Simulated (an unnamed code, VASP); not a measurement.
**CdO: VASP beside the unnamed code**

File INCAR:

```
PREC = Accurate ; ENCUT = 700
EDIFF = 1E-6 ; ISMEAR = -1
SIGMA = 0.06802846561497 ; LREAL = F
LASPH = T ; NELM = 120
ALGO = Normal ; ISIF = 2
LWAVE = F ; LCHARG = F
GGA = PE ; NBANDS = 20
GGA_COMPAT = F
```

File KPOINTS:

```
regular mesh
0
Gamma
  4 4 4
```

The input POSCAR:

```
CdO
1.0
    0.0000000000      2.3609927699      2.3609927699
    2.3609927699      0.0000000000      2.3609927699
    2.3609927699      2.3609927699      0.0000000000
Cd O
1 1
Direct
    0.0000000000      0.0000000000      0.0000000000
    0.5000000000      0.5000000000      0.5000000000
```

Input for the unnamed code:

```yaml
crystal:
  lattice:
    - [0.0, 2.3609927699, 2.3609927699]
    - [2.3609927699, 0.0, 2.3609927699]
    - [2.3609927699, 2.3609927699, 0.0]
  atoms:
    - { symbol: Cd, position: [0.0, 0.0, 0.0] }
    - { symbol: O, position: [0.5, 0.5, 0.5] }
basis:
  ecutwfc: 420
kpoints:
  mp_grid: { grid: [4, 4, 4] }
hamiltonian:
  xc: pbe
scf:
  occupations: { method: fermi_dirac, width: "0.005 Ry" }
  n_extra_bands: 2
  mixing: { algorithm: anderson, ndim: 2 }
  initial_density: { chi_scale: 0, normalization: atom }
  max_iter: 30
  convergence: { dr2_threshold: "1e-4 eV" }
output:
  forces: true
  stress: true
  eigenvalues: true
```

Alike in both runs: task single point; functional PBE; k mesh 4 × 4 × 4; no spin polarisation.

```csv
,VASP,unnamed code
version,VASP 6.6.1,unnamed code
potentials or method,"VASP PAW PBE potentials, release 64 (Cd_sv_GW, O)","scalar-relativistic, plane waves, PAW"
plane-wave cutoff (eV),700,420
occupations,"fermi-dirac, width 0.0680285 eV",fermi-dirac
valence electrons in the cell,26,26
```

The unnamed code gave:

| Property | Result |
| --- | --- |
| gap on the k mesh at the Fermi level (eV) | none |
| pressure (GPa) | 4.2 |

Problem. Which values does VASP return?

Solution. gap on the k mesh at the Fermi level (eV): none; pressure (GPa): 4.0.

A gap of «none» marks a metal or a gap that the smearing closes. The unnamed code's warnings: force scf threshold loose, stress scf threshold loose.

The k mesh is coarse, so the values compare programs but aren't converged.

Time and hardware:

- unnamed code: 1.3 s of wall time on 1 thread (processor not recorded), started by `dft run input.yaml --threads 1 --pin off --max-ram 1331MiB --backend cpu --events-out ev --progress --plain --runs-dir out`.

Each time is that of a single run on a host shared with other jobs, which can slow it. A time includes anything else that the run computed. The unnamed code was a development build. These times show the scale of the cost.
